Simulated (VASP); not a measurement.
# SrCl2 (Fm-3m) in VASP: a series of runs

SrCl2 is run at these levels: PBEsol, r2SCAN, PBE, LDA; tasks: single point.

Program: VASP 6.6.1. These are calculated values, not measurements. Logs are shortened: lines on timing, memory, paths and dates and some standing lists are left out, and cuts for length are marked.

**1. The cell of the first run**

The structure is cubic, space group Fm-3m (No. 225). The conventional cell has a = 6.995 Å, b = 6.995 Å, c = 6.995 Å, α = 90.00°, β = 90.00°, γ = 90.00°. Sr (site symmetry m-3m) has 8 Cl at 3.03 Å within 4.0 Å. Within 4.0 Å of Cl (site symmetry -43m) lie 4 Sr at 3.03 Å and 6 Cl at 3.50 Å.

**2. Single point, PBEsol**

File INCAR:

```
PREC     = Accurate       # precision mode
ENCUT    = 500            # plane-wave cutoff, eV
EDIFF    = 1E-6           # SCF threshold, eV
ISMEAR   = 0              # smearing method
SIGMA    = 0.01           # smearing width, eV
LREAL    = False          # projectors in reciprocal space
LASPH    = True           # aspherical terms in the spheres
NELM     = 120            # most SCF steps
ALGO     = Normal         # electronic algorithm
ISIF     = 2              # what is computed and relaxed
LWAVE    = False          # write WAVECAR
LCHARG   = False          # write CHGCAR
GGA      = PS             # functional
NBANDS   = 19             # bands
GGA_COMPAT= False
```

File KPOINTS:

```
Automatic mesh
0
Gamma
  2 2 2
```

File POSCAR:

```
SrCl2
1.0
    0.0000000000      3.4976509413      3.4976509413
    3.4976509413      0.0000000000      3.4976509413
    3.4976509413      3.4976509413      0.0000000000
Sr Cl
1 2
Direct
    0.0000000000      0.0000000000      0.0000000000
    0.2500000000      0.2500000000      0.2500000000
    0.7500000000      0.7500000000      0.7500000000
```

Potentials or basis: VASP PAW PBE potentials, release 64 (Sr_sv, Cl).

Command:

```bash
cat potpaw_PBE.64/Sr_sv/POTCAR potpaw_PBE.64/Cl/POTCAR > POTCAR
mpirun -np 1 vasp_std > vasp.out
```

OUTCAR:

```text
PREC = Accurate
   ENCUT = 500
   EDIFF = 1E-6
   ISMEAR = 0
   LREAL = False
   LASPH = True
   NELM = 120
   ISIF = 2
   GGA = PS

 ion  position               nearest neighbor table
   1  0.000  0.000  0.000-   3 3.03   3 3.03   3 3.03   2 3.03   3 3.03   2 3.03   2 3.03   2 3.03

   2  0.250  0.250  0.250-   1 3.03   1 3.03   1 3.03   1 3.03
   3  0.750  0.750  0.750-   1 3.03   1 3.03   1 3.03   1 3.03

  LATTYP: Found a face centered cubic cell.
 ALAT       =     6.9953018826

  Lattice vectors:

 A1 = (   0.0000000000,   3.4976509413,   3.4976509413)
 A2 = (   3.4976509413,   0.0000000000,   3.4976509413)
 A3 = (   3.4976509413,   3.4976509413,   0.0000000000)

Analysis of symmetry for initial positions (statically):
=====================================================================
 Subroutine PRICEL returns:
 Original cell was already a primitive cell.

 Routine SETGRP: Setting up the symmetry group for a
 face centered cubic supercell.

 Subroutine GETGRP returns: Found 48 space group operations
 (whereof 48 operations were pure point group operations)
 out of a pool of 48 trial point group operations.

The static configuration has the point symmetry O_h .

Analysis of symmetry for dynamics (positions and initial velocities):
=====================================================================
 Subroutine PRICEL returns:
 Original cell was already a primitive cell.

 Routine SETGRP: Setting up the symmetry group for a
 face centered cubic supercell.

 Subroutine GETGRP returns: Found 48 space group operations
 (whereof 48 operations were pure point group operations)
 out of a pool of 48 trial point group operations.

The dynamic configuration has the point symmetry O_h .

 Subroutine INISYM returns: Found 48 space group operations
 (whereof 48 operations are pure point group operations),
 and found     1 'primitive' translations

----------------------------------------------------------------------------------------

                                     Primitive cell

  volume of cell :      85.5775

  direct lattice vectors                    reciprocal lattice vectors
     0.000000000  3.497650941  3.497650941    -0.142953087  0.142953087  0.142953087
     3.497650941  0.000000000  3.497650941     0.142953087 -0.142953087  0.142953087
     3.497650941  3.497650941  0.000000000     0.142953087  0.142953087 -0.142953087

  length of vectors
[... 61 lines left out ...]
   NELM   =    120;   NELMIN=  2; NELMDL= -5     # of ELM steps
   EDIFF  = 0.1E-05   stopping-criterion for ELM
   LREAL  =      F    real-space projection
   EDIFFG = 0.1E-04   stopping-criterion for IOM
   NSW    =      0    number of steps for IOM
   IBRION =     -1    ionic relax: 0-MD 1-quasi-New 2-CG
   NFREE  =      0    steps in history (QN), initial steepest desc. (CG)
   ISIF   =      2    stress and relaxation
   ISYM   =      2    0-nonsym 1-usesym 2-fastsym
   POTIM  = 0.5000    time-step for ionic-motion
   TEBEG  =    0.0;   TEEND  =   0.0 temperature during run
   PSTRESS=    0.0 pullay stress
   NELECT =      24.0000    total number of electrons
   NUPDOWN=      -1.0000    fix difference up-down
   EMIN   =  10.00;   EMAX   =-10.00  energy-range for DOS
   EFERMI =   0.00;   METHOD = LEGACY
   ISMEAR =     0;   SIGMA  =   0.01  broadening in eV -4-tet -1-fermi 0-gaus
   EFERMI_NEDOS =   21; number of points for ismear=-14 and -15
   IALGO  =     38    algorithm
   IMIX   =      4    mixing-type and parameters
     AMIX     =   0.40;   BMIX     =  1.00
     AMIX_MAG =   1.60;   BMIX_MAG =  1.00
  volume/ion in A,a.u.               =      28.53       192.50
  Fermi-wavevector in a.u.,A,eV,Ry     =   1.071582  2.024997 15.623409  1.148288
  Thomas-Fermi vector in A             =   2.207327
   LORBIT       =      0    0 simple, 1 ext, 2 COOP (PROOUT), +10 PAW based schemes
   GGA     = PS    functional components
   LHFCALC =     F    Hartree Fock is set to
   AEXX    =    0.0000 exact exchange contribution
   IVDW    =     0    specifies the selected vdW correction
   LEPSILON=     F    determine dielectric tensor
   LRPA    =     F    only Hartree local field effects (RPA)
 non-spin polarized calculation
 Gauss-broadening in eV      SIGMA  =   0.01
  energy-cutoff  :      500.00
  volume of cell :       85.58
 maximum number of plane-waves:      2200
 NGX is ok and might be reduce to    36
   NGX = 17   NGY = 17   NGZ = 17

 number of electron      24.0000002 magnetization

 Free energy of the ion-electron system (eV)
  ---------------------------------------------------
  ext. energy  EPLUGINS =         0.00000000
  ---------------------------------------------------
  free energy    TOTEN  =       -13.28969107 eV

  energy without entropy =      -13.28969107  energy(sigma->0) =      -13.28969107

 E-fermi :   0.2072     XC(G=0):  -8.4502

 val. band max:        0.0493206131   @ k =   0.5000   0.5000   0.0000
 cond. band min:       5.1435558940   @ k =   0.0000   0.0000   0.0000
 fundamental gap:      5.0942352809
 Fermi energy:         0.2071746137

 k-point     1 :       0.0000    0.0000    0.0000
  band No.  band energies     occupation
      1     -32.8079      2.00000
      2     -14.8195      2.00000
      3     -14.8195      2.00000
      4     -14.8195      2.00000
      5     -13.2215      2.00000
      6     -12.3687      2.00000
[... 43 lines left out ...]
      6     -12.4674      2.00000
[... 11 lines left out ...]
     18       8.4816      0.00000
     19       9.7419      0.00000

------------------------ aborting loop because EDIFF is reached ----------------------------------------

  FORCE on cell =-STRESS in cart. coord.  units (eV):
  Direction    XX          YY          ZZ          XY          YZ          ZX
  --------------------------------------------------------------------------------------
  -------------------------------------------------------------------------------------
  Total       -0.5170045     -0.5170045     -0.5170045      0.0000000      0.0000000      0.0000000
  in kB       -9.6793339     -9.6793339     -9.6793339      0.0000000      0.0000000      0.0000000
  external PRESSURE =      -9.6793339 kB  Pullay stress =       0.0000000 kB

 VOLUME and BASIS-vectors are now :
 -----------------------------------------------------------------------------
  energy-cutoff  :      500.00
  volume of cell :       85.58
      direct lattice vectors                 reciprocal lattice vectors
     0.000000000  3.497650941  3.497650941    -0.142953087  0.142953087  0.142953087
     3.497650941  0.000000000  3.497650941     0.142953087 -0.142953087  0.142953087
     3.497650941  3.497650941  0.000000000     0.142953087  0.142953087 -0.142953087

 POSITION                                       TOTAL-FORCE (eV/Angst)
 -----------------------------------------------------------------------------------
      0.00000      0.00000      0.00000         0.000000      0.000000      0.000000
      1.74883      1.74883      1.74883        -0.000000     -0.000000     -0.000000
      5.24648      5.24648      5.24648         0.000000      0.000000     -0.000000
 -----------------------------------------------------------------------------------
    total drift:                                0.000000      0.000000      0.000000

  FREE ENERGIE OF THE ION-ELECTRON SYSTEM (eV)
  ---------------------------------------------------
  free  energy   TOTEN  =       -13.2896910660 eV

  energy  without entropy=      -13.2896910660  energy(sigma->0) =      -13.28969107
```

OSZICAR:

```text
N       E                     dE             d eps       ncg     rms          rms(c)
DAV:   1     0.131080113444E+03    0.13108E+03   -0.10958E+04   114   0.108E+03
DAV:   2    -0.410202726136E+01   -0.13518E+03   -0.13133E+03   142   0.207E+02
DAV:   3    -0.132207317663E+02   -0.91187E+01   -0.90875E+01   145   0.549E+01
DAV:   4    -0.135197488334E+02   -0.29902E+00   -0.29847E+00   177   0.861E+00
DAV:   5    -0.135251730276E+02   -0.54242E-02   -0.54203E-02   153   0.944E-01    0.138E+01
DAV:   6    -0.132811635701E+02    0.24401E+00   -0.47300E-01   126   0.367E+00    0.878E+00
DAV:   7    -0.132840185775E+02   -0.28550E-02   -0.27925E-01   145   0.321E+00    0.164E+00
DAV:   8    -0.132867261159E+02   -0.27075E-02   -0.46221E-02   137   0.110E+00    0.308E-01
DAV:   9    -0.132882746171E+02   -0.15485E-02   -0.16476E-03   145   0.240E-01    0.109E-01
DAV:  10    -0.132895045519E+02   -0.12299E-02   -0.96179E-04   137   0.142E-01    0.317E-02
DAV:  11    -0.132896643150E+02   -0.15976E-03   -0.14120E-04   148   0.490E-02    0.310E-02
DAV:  12    -0.132896906841E+02   -0.26369E-04   -0.34461E-05   126   0.238E-02    0.817E-03
DAV:  13    -0.132896910660E+02   -0.38194E-06   -0.97080E-07   132   0.519E-03
   1 F= -.13289691E+02 E0= -.13289691E+02  d E =-.128367-110
```

It took 12 s on 1 thread of Intel Xeon 8259CL, shared host; peak memory 0.2 GiB.

Results:

| Quantity | Value |
| --- | --- |
| Free energy | -13.2897 eV |
| Pressure | -1.0 GPa |
| Band gap on the k mesh | 5.09 eV, indirect (least direct gap 5.35 eV) |

Caveat: the k points lie up to 0.78 Å⁻¹ apart; the PAW data sets were made with another functional, which shifts forces and pressure a little. PBEsol gaps usually lie below the measured ones, often by a third to a half.

**3. Single point, r2SCAN**

POSCAR is that of step 2.

File INCAR.step1:

```
SYSTEM = SrCl2
PREC = Accurate ; ENCUT = 550
ISMEAR = 0 ; SIGMA = 0.01
LREAL = .FALSE. ; LASPH = .TRUE.
NELM = 120 ; NBANDS = 19
GGA = PE ; ALGO = Normal
EDIFF = 1E-5 ; LWAVE = .TRUE.
LCHARG = .FALSE. ; GGA_COMPAT = .FALSE.
```

File INCAR.step2:

```
SYSTEM = SrCl2
PREC = Accurate ; ENCUT = 550
EDIFF = 1E-6 ; ISMEAR = 0
SIGMA = 0.01 ; LREAL = .FALSE.
LASPH = .TRUE. ; NELM = 120
ALGO = Normal ; ISIF = 2
LWAVE = .FALSE. ; LCHARG = .FALSE.
METAGGA = R2SCAN ; LMIXTAU = .TRUE.
NBANDS = 19 ; ISTART = 1
GGA_COMPAT = .FALSE.
```

File KPOINTS:

```
regular mesh
0
G
  2 2 2
  0 0 0
```

Potentials or basis: VASP PAW PBE potentials, release 64 (Sr_sv, Cl).

Command:

```bash
cat potpaw_PBE.64/Sr_sv/POTCAR potpaw_PBE.64/Cl/POTCAR > POTCAR
cp INCAR.step1 INCAR
mpirun -np 1 vasp_std > vasp.out
cp INCAR.step2 INCAR
mpirun -np 1 vasp_std > vasp.out
```

Run time: 1.7 min. Hardware: 1 thread of Intel Xeon 8259CL, shared host; peak memory 0.26 GiB.

It converged, with:

```yaml
Free_energy: -35.6644 eV
Pressure: 0.3 GPa
Band_gap_on_the_k_mesh: 5.93 eV, indirect (least direct gap 5.98 eV)
```

Levels at points of the mesh, in eV from the valence-band top:
| k point | band 8 | band 9 | band 10 | band 11 | band 12 | band 13 | band 14 | band 15 | band 16 | band 17 |
| --- | --- | --- | --- | --- | --- | --- | --- | --- | --- | --- |
| (0.00, 0.00, 0.00) | -2.13 | -2.13 | -0.35 | -0.35 | -0.35 | 5.93 | 6.68 | 6.68 | 9.60 | 9.60 |
| (0.50, 0.00, 0.00) | -1.56 | -1.47 | -1.33 | -1.06 | -1.06 | 7.27 | 7.27 | 8.21 | 8.21 | 9.29 |
| (0.50, 0.50, 0.00) | -1.90 | -1.90 | -0.39 | -0.39 | 0.00 | 5.98 | 7.75 | 8.18 | 8.67 | 8.67 |

Caveat: the k points lie up to 0.78 Å⁻¹ apart; the PAW data sets were made with another functional, which shifts forces and pressure a little. r2SCAN opens gaps a little over a GGA but as a rule still falls short of measured ones.

(Part 1 of 3 ends here.)
